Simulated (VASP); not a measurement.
Write the native input for VASP 6.6.1 that does the following.

```yaml
Task: single point
Functional: LDA
Potentials_or_basis: VASP PAW LDA potentials, release 64 (Co, O)
Cutoff: 600 eV
k_mesh: 8 × 8 × 7
Occupations: gaussian, width 0.05 eV
Spin: collinear spin, ferromagnetic start
Starting_moments: "[2.77, 0.38] μB"
Hubbard_terms: Co d U = 2.0 eV
Dipole_correction: no
Further_INCAR_settings: ALGO = Normal; EDIFF = 1e-06; NBANDS = 18
```

The structure of CoO lies in POSCAR:

```
CoO
1.0
    2.8562992300      0.0000000000      0.0000000000
   -1.4281496100      2.4736276900      0.0000000000
    0.0000000000      0.0000000000      2.7876065300
Co O
1 1
Direct
    0.0000000000      0.0000000000      0.0000000000
    0.6666666667      0.3333333333      0.5000000000
```

The input as run:

INCAR

```
ALGO = Normal ; EDIFF = 1E-6
ENCUT = 600 ; GGA_COMPAT = F
ISIF = 2 ; ISMEAR = 0
ISPIN = 2 ; LASPH = T
LCHARG = F ; LDAU = T
LDAUJ = 0 0 ; LDAUL = 2 -1
LDAUPRINT = 1 ; LDAUTYPE = 2
LDAUU = 2 0 ; LMAXMIX = 4
LORBIT = 11 ; LREAL = F
LWAVE = F ; MAGMOM = 2.77 0.38
NBANDS = 18 ; NELM = 200
PREC = Accurate ; SIGMA = 0.05
```

KPOINTS

```
k-points
0
Gamma
  8 8 7
```

Potentials or basis: VASP PAW LDA potentials, release 64 (Co, O).

Command:

```console
$ cat potpaw_LDA.64/Co/POTCAR potpaw_LDA.64/O/POTCAR > POTCAR
$ mpirun -np 1 vasp_std > vasp.out
```

Results of the run:

```yaml
Pressure: -22.5 GPa
Band_gap_on_the_k_mesh: zero (filled and empty bands overlap)
Net_moment: 3.00 μB per cell
Site_moments: Co +2.60; O +0.35 μB
Valence_electrons_inside_the_program's_atomic_spheres: Co 7.81; O 4.92
```

Caveat: the stress differs along the axes, from -28 to -20 GPa; a cell with one magnetic atom can't hold antiferromagnetic order, which such compounds often take.

It took 32 s on 1 thread of Intel Xeon 8481C (shared host), peak memory 0.15 GiB.
